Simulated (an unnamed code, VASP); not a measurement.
## One calculation of BaS, two programs

File POSCAR:

```
BaS
1.0
    3.7218125241      0.0000000000      0.0000000000
    0.0000000000      3.7218125241      0.0000000000
    0.0000000000      0.0000000000      3.8610529440
Ba S
1 1
Direct
    0.0000000000      0.0000000000      0.0000000000
    0.5000000000      0.5000000000      0.5000000000
```

INCAR.step1

```
PREC     = Accurate       # precision mode
ENCUT    = 520            # plane-wave cutoff, eV
ISMEAR   = 0              # smearing method
SIGMA    = 0.01           # smearing width, eV
LREAL    = F              # projectors in reciprocal space
LASPH    = T              # aspherical terms in the spheres
NELM     = 80             # most SCF steps
NBANDS   = 15             # bands
GGA      = PE             # functional
ALGO     = Normal         # electronic algorithm
EDIFF    = 1E-4           # SCF threshold, eV
LWAVE    = T              # write WAVECAR
LCHARG   = F              # write CHGCAR
```

INCAR.step2

```
PREC     = Accurate       # precision mode
ENCUT    = 520            # plane-wave cutoff, eV
EDIFF    = 1E-6           # SCF threshold, eV
ISMEAR   = 0              # smearing method
SIGMA    = 0.01           # smearing width, eV
LREAL    = F              # projectors in reciprocal space
LASPH    = T              # aspherical terms in the spheres
NELM     = 80             # most SCF steps
ALGO     = Normal         # electronic algorithm
ISIF     = 2              # what is computed and relaxed
LWAVE    = F              # write WAVECAR
LCHARG   = T              # write CHGCAR
METAGGA  = R2SCAN         # meta-GGA
LMIXTAU  = T            
LELF     = T              # ELF
LVHAR    = T            
NBANDS   = 15             # bands
ISTART   = 1
```

The input KPOINTS:

```
regular mesh
0
Gamma
  6 6 6
```

Input for the unnamed code:

```yaml
crystal:
  lattice:
    - [3.7218125241, 0.0, 0.0]
    - [0.0, 3.7218125241, 0.0]
    - [0.0, 0.0, 3.861052944]
  atoms:
    - { symbol: Ba, position: [0.0, 0.0, 0.0] }
    - { symbol: S, position: [0.5, 0.5, 0.5] }
kpoints:
  mp_grid: { grid: [6, 6, 6] }
  band_path:
    path:
      - [0.0, 0.0, 0.0]
      - [0.0, 0.5, 0.0]
      - [0.5, 0.5, 0.0]
      - [0.5, 0.5, 0.5]
      - [0.0, 0.5, 0.5]
    npoints: 1
hamiltonian:
  xc: r2scan
scf:
  occupations: { method: fixed }
  n_extra_bands: 4
output:
  forces: true
  stress: true
  eigenvalues: true
```

Change from the starting cell: epitaxial_xy strain -2.9%.

Alike in both runs: task single point; functional r2SCAN; k mesh 6 × 6 × 6; no spin polarisation.

|  | VASP | unnamed code |
| --- | --- | --- |
| version | VASP 6.6.1 | unnamed code |
| potentials or method | VASP PAW PBE potentials, release 64 (Ba_sv, S) | plane waves, PAW |
| plane-wave cutoff (eV) | 520 | 500 |
| occupations | gaussian, width 0.01 eV | fixed |
| valence electrons in the cell | 16 | 16 |

```tsv
	VASP	unnamed code	unnamed code less VASP
gap on the k mesh at the Fermi level (eV)	1.59	1.72	+0.132
pressure (GPa)	4.1	2.9	-1.16
traceless stress, the component that is largest in VASP (GPa)	-2.95	-2.92	+0.037
```

VASP's potentials were made for PBE, not for r2SCAN.

Neither program's run includes spin-orbit coupling.

Cost of the runs:

- unnamed code: 4.2 s of wall time on 4 threads (processor not recorded), started by `dft run input.yaml --threads 4 --pin off --max-ram 3686MiB --backend cpu --events-out ev --progress --plain --runs-dir out`.

Each run was timed once on a host shared with other jobs, which can slow it. A time includes anything else that the run computed. The unnamed code was a development build.
